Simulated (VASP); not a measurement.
Here is a VASP 6.6.1 calculation.

The input INCAR:

```
ALGO = Fast
EDIFF = 1E-6
ENCUT = 520
GGA = PS
ISIF = 2
ISMEAR = 0
LASPH = T
LCHARG = F
LREAL = F
LWAVE = F
NBANDS = 12
NELM = 100
PREC = Accurate
SIGMA = 0.15
```

The input KPOINTS:

```
k-points
0
Gamma
  22 22 22
```

The input POSCAR:

```
Nb
1.0
    0.0000000000      2.2327361110      1.8978256944
    2.2327361110      0.0000000000      1.8978256944
    2.2327361110      2.2327361110      0.0000000000
Nb
1
Direct
    0.0000000000      0.0000000000      0.0000000000
```

Potentials or basis: VASP PAW PBE potentials, release 64 (Nb_sv).

Launch:

```console
$ cat potpaw_PBE.64/Nb_sv/POTCAR > POTCAR
$ mpirun -np 1 vasp_std > vasp.out
```

**Question.** Estimate the pressure.

**Answer.** -10.2 GPa.

**Question.** Estimate the band gap on the k mesh.

**Answer.** Zero (an odd number of electrons rules out a gap without spin polarisation).

Stress tensor (GPa, compression positive):
```
 -4.47   0.00   0.00
  0.00  -4.47   0.00
  0.00   0.00 -21.56
```

Caveat: the stress differs along the axes, from -22 to -4 GPa; the PAW data sets were made with another functional, which shifts forces and pressure a little.

Timing: the PBEsol single point behind this took 2.1 min (wall time) on one MPI rank of Intel Xeon Platinum 8488C (Sapphire Rapids). The host was shared with other jobs.
